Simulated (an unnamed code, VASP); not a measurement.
## CoSbH4 in VASP and in the unnamed code

```xyz
6
Lattice="2.6234 -2.6840 0.0000 2.6234 2.6840 0.0000 0.0000 0.0000 5.1738" Properties=species:S:1:pos:R:3 pbc="T T T"
Co    2.6234    0.0000    2.5869
Sb    0.0000    0.0000    2.5869
H     3.0644    0.0000    4.1148
H     2.1823    0.0000    4.1148
H     2.1823    0.0000    1.0591
H     3.0644    0.0000    1.0591
```

Alike in both runs: functional PBE; k mesh 8 × 8 × 6; occupations gaussian, width 0.1 eV; no spin polarisation.

The unnamed code relaxed the structure, and its values are those at the end. VASP's run is a single point on that final structure, the one shown.

|  | VASP | unnamed code |
| --- | --- | --- |
| version | VASP 6.6.1 | unnamed code |
| potentials or method | VASP PAW PBE potentials, release 64 (Co_sv, Sb_d_GW, H) | scalar-relativistic, plane waves, PAW |
| plane-wave cutoff (eV) | 690 | 420 |
| valence electrons in the cell | 36 | 36 |

VASP gave:

```
gap on the k mesh at the Fermi level (eV) : none
pressure (GPa)                            : -0.3
rms of the force components (eV/Å)        : 0.004
```

**Question.** What did the unnamed code give for the same quantities?

**Answer.** gap on the k mesh at the Fermi level (eV): none; pressure (GPa): 0.0; rms of the force components (eV/Å): 0.000.

A gap of «none» marks a metal or a gap that the smearing closes. The functional is the same, so the differences come from potentials, cutoffs and numerics.

Neither program's run includes spin-orbit coupling.

How long it took:

- unnamed code: 203 s of wall time on 1 thread of an Intel Xeon at 2.7 GHz, started by `dft run input.yaml --threads 1 --pin off --max-ram 2560MiB --backend cpu --events-out ev --progress --plain --runs-dir out`.

Each run was timed once on a shared host, so it is rough. The unnamed code's time covers its whole relaxation, of 14 steps. The unnamed code was a development build. These times show the scale of the cost.
